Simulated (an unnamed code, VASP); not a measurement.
C: VASP beside the unnamed code

```
C
1.0
     3.57155    0.00000   -3.57155
     0.00000    3.57155   -3.57155
     3.57155    3.57155    0.00000
C
15
Direct
  0.25000 0.25000 0.25000
  0.25000 0.75000 0.75000
  0.25000 0.75000 0.25000
  0.75000 0.25000 0.75000
  0.75000 0.25000 0.25000
  0.75000 0.75000 0.75000
  0.75000 0.75000 0.25000
  0.12500 0.12500 0.12500
  0.12500 0.12500 0.62500
  0.12500 0.62500 0.12500
  0.09186 0.48438 0.71188
  0.62500 0.12500 0.12500
  0.62500 0.12500 0.62500
  0.62500 0.62500 0.12500
  0.62500 0.62500 0.62500
```

Change from the starting cell: C vacancy; atom 11 moved 0.375 of the way to it and +0.350 Å across, host rigid.

Alike in both runs: task single point; functional PBE; k mesh 6 × 6 × 6; occupations gaussian, width 0.05 eV; no spin polarisation.

```csv
,VASP,unnamed code
version,VASP 6.6.1,unnamed code
potentials or method,"VASP PAW PBE potentials, release 64 (C)","scalar-relativistic, plane waves, PAW"
plane-wave cutoff (eV),520,420
valence electrons in the cell,60,60
```

```tsv
	VASP	unnamed code	unnamed code less VASP
gap on the k mesh at the Fermi level (eV)	none	none	-
pressure (GPa)	-7.6	-8.5	-0.90
traceless stress, the component that is largest in VASP (GPa)	-16.09	-16.10	-0.012
rms of the force components (eV/Å)	1.517	1.522	+0.0052
```

Atom by atom the forces differ by 0.010 eV/Å (rms over components). A gap of «none» marks a metal or a gap that the smearing closes.

Run times:

|  | VASP | unnamed code |
| --- | --- | --- |
| wall time | not given | 6.4 s |
| run on | 1 core | 4 threads |
| processor | Intel Xeon 8259CL | Intel Xeon Platinum 8488C (Sapphire Rapids) |
| launch command | `mpirun -np 1 vasp_std > vasp.out` | `dft run input.yaml --threads 4 --pin off --max-ram 8192MiB --backend cpu --events-out ev --progress --plain --runs-dir out` |

Each time is that of a single run on a shared host, so it is rough. A time includes anything else that the run computed. The unnamed code was a development build.
